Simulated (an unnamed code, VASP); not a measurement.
Mg: VASP beside the unnamed code

File INCAR:

```
PREC     = Accurate       # precision mode
ENCUT    = 520            # plane-wave cutoff, eV
EDIFF    = 1E-7           # SCF threshold, eV
ISMEAR   = 0              # smearing method
SIGMA    = 0.1            # smearing width, eV
LREAL    = F              # projectors in reciprocal space
LASPH    = T              # aspherical terms in the spheres
NELM     = 60             # most SCF steps
ALGO     = Fast           # electronic algorithm
ISIF     = 2              # what is computed and relaxed
LWAVE    = F              # write WAVECAR
LCHARG   = T              # write CHGCAR
GGA      = PS             # functional
LELF     = T              # ELF
LVHAR    = T            
NBANDS   = 9              # bands
```

File KPOINTS:

```
Automatic mesh
0
Gamma
  18 18 8
```

File POSCAR:

```
Mg
1.0
    3.2093000000      0.0000000000      0.0000000000
   -1.6046500000      2.7793353284      0.0000000000
    0.0000000000      0.0000000000      5.2103000000
Mg
2
Direct
    0.3333333333      0.6666666667      0.2500000000
    0.6666666667      0.3333333333      0.7500000000
```

Input for the unnamed code:

```yaml
crystal:
  lattice:
    - [3.2093, 0.0, 0.0]
    - [-1.60465, 2.7793353284, 0.0]
    - [0.0, 0.0, 5.2103]
  atoms:
    - { symbol: Mg, position: [0.3333333333, 0.6666666667, 0.25] }
    - { symbol: Mg, position: [0.6666666667, 0.3333333333, 0.75] }
basis:
  ecutwfc: 420
kpoints:
  mp_grid: { grid: [18, 18, 8] }
hamiltonian:
  xc: pbesol
scf:
  occupations: { method: gaussian, width: 0.1 }
output:
  forces: true
  stress: true
  eigenvalues: true
  populations: true
```

Alike in both runs: task single point; functional PBEsol; k mesh 18 × 18 × 8; occupations gaussian, width 0.1 eV; no spin polarisation.

|  | VASP | unnamed code |
| --- | --- | --- |
| version | VASP 6.6.1 | unnamed code |
| potentials or method | VASP PAW PBE potentials, release 64 (Mg) | scalar-relativistic, plane waves, PAW |
| plane-wave cutoff (eV) | 520 | 420 |
| valence electrons in the cell | 4 | 20 |

VASP gave:

| Item | Value |
| --- | --- |
| gap on the k mesh at the Fermi level (eV) | none |
| pressure (GPa) | -1.2 |
| traceless stress, the component that is largest in VASP (GPa) | -0.34 |

Question: Estimate the unnamed code's values.

Answer: gap on the k mesh at the Fermi level (eV): none; pressure (GPa): -1.1; traceless stress, the component that is largest in VASP (GPa): -0.34.

VASP's potentials were made for PBE, not for PBEsol. A gap of «none» marks a metal or a gap that the smearing closes. VASP's potentials hold 4 valence electrons a cell and the unnamed code's 20, so a difference there can come from the potentials and not from the codes.

How long it took:

- unnamed code: 4.7 s of wall time on 1 thread of an Arm Neoverse V2, started by `dft run input.yaml --threads 1 --pin off --max-ram 2560MiB --backend cpu --events-out ev --progress --plain --runs-dir out`.

Each time is that of a single run on a host shared with other jobs, which can slow it. A run may also have computed things that aren't shown. The unnamed code was a development build.
